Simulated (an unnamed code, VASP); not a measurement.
# MgO: VASP beside the unnamed code

Contents of INCAR:

```
PREC     = Accurate       # precision mode
ENCUT    = 520            # plane-wave cutoff, eV
EDIFF    = 1E-6           # SCF threshold, eV
ISMEAR   = 0              # smearing method
SIGMA    = 0.05           # smearing width, eV
LREAL    = False          # projectors in reciprocal space
LASPH    = True           # aspherical terms in the spheres
NELM     = 80             # most SCF steps
ALGO     = Normal         # electronic algorithm
ISIF     = 2              # what is computed and relaxed
LWAVE    = False          # write WAVECAR
LCHARG   = False          # write CHGCAR
NBANDS   = 36             # bands
```

The input KPOINTS:

```
regular mesh
0
Gamma
  9 9 2
```

File POSCAR:

```
MgO
1.0
    2.0806186598     -2.0806186598      0.0000000000
    2.0806186598      0.0000000000     -2.0806186598
    8.5245472333      8.5245472333      8.5245472333
Mg O
6 6
Direct
    1.0000000000      0.0000000000      0.3661107041
    0.3333333333      0.3333333333      0.2033948356
    0.6666666667      0.6666666667      0.5288265726
    1.0000000000      1.0000000000      0.8542583096
    0.3333333333      0.3333333333      0.6915424411
    0.6666666667      0.6666666667      0.0406789671
    0.6666666667      0.6666666667      0.2847527699
    0.0000000000      0.0000000000      0.1220369014
    0.3333333333      0.3333333333      0.4474686383
    0.6666666667      0.6666666667      0.7729003753
    1.0000000000      1.0000000000      0.6101845068
    0.3333333333      0.3333333333      0.9356162438
```

Input for the unnamed code:

```yaml
crystal:
  lattice:
    - [2.0806186598, -2.0806186598, 0.0]
    - [2.0806186598, 0.0, -2.0806186598]
    - [8.5245472333, 8.5245472333, 8.5245472333]
  atoms:
    - { symbol: Mg, position: [1.0, 0.0, 0.3661107041] }
    - { symbol: Mg, position: [0.3333333333, 0.3333333333, 0.2033948356] }
    - { symbol: Mg, position: [0.6666666667, 0.6666666667, 0.5288265726] }
    - { symbol: Mg, position: [1.0, 1.0, 0.8542583096] }
    - { symbol: Mg, position: [0.3333333333, 0.3333333333, 0.6915424411] }
    - { symbol: Mg, position: [0.6666666667, 0.6666666667, 0.0406789671] }
    - { symbol: O, position: [0.6666666667, 0.6666666667, 0.2847527699] }
    - { symbol: O, position: [0.0, 0.0, 0.1220369014] }
    - { symbol: O, position: [0.3333333333, 0.3333333333, 0.4474686383] }
    - { symbol: O, position: [0.6666666667, 0.6666666667, 0.7729003753] }
    - { symbol: O, position: [1.0, 1.0, 0.6101845068] }
    - { symbol: O, position: [0.3333333333, 0.3333333333, 0.9356162438] }
basis:
  ecutwfc: 520.0
kpoints:
  mp_grid: { grid: [9, 9, 2] }
hamiltonian:
  xc: lda
  pseudopotentials: { kind: paw, paw: { folder: soft_1 } }
scf:
  occupations: { method: gaussian, width: 0.05 }
output:
  forces: true
  stress: true
  eigenvalues: true
```

Alike in both runs: task single point; functional LDA; k mesh 9 × 9 × 2; occupations gaussian, width 0.05 eV; no spin polarisation.

```csv
,VASP,unnamed code
version,VASP 6.6.1,unnamed code
potentials or method,"VASP PAW LDA potentials, release 64 (Mg, O), cutoff 520 eV","scalar-relativistic, plane waves, PAW"
valence electrons in the cell,48,96
```

|  | VASP | unnamed code | unnamed code less VASP |
| --- | --- | --- | --- |
| gap on the k mesh at the Fermi level (eV) | 3.19 | 3.23 | +0.034 |
| least direct gap on the mesh (eV) | 3.19 | 3.23 | +0.034 |
| pressure (GPa) | -4.6 | -2.8 | +1.83 |
| traceless stress, the component that is largest in VASP (GPa) | -2.73 | -2.70 | +0.026 |
| rms of the force components (eV/Å) | 0.614 | 0.609 | -0.0056 |

LDA's correlation is that of Perdew and Zunger in VASP and of Perdew and Wang (1992) in the unnamed code. Atom by atom the forces differ by 0.006 eV/Å (rms over components). VASP's potentials hold 48 valence electrons a cell and the unnamed code's 96, so a difference there can come from the potentials and not from the codes.

How long it took:

|  | VASP | unnamed code |
| --- | --- | --- |
| wall time | not given | 15 s |
| run on | 1 core | 2 threads |
| processor | Intel Xeon 6975P-C (Granite Rapids) | Arm Neoverse N1 |
| launch command | `mpirun -np 1 vasp_std > vasp.out` | `dft run input.yaml --threads 2 --pin off --max-ram 4096MiB --backend cpu --events-out ev --progress --plain --runs-dir out` |

Each run was timed once on a host shared with other jobs, which can slow it. A time includes anything else that the run computed. The unnamed code was a development build.
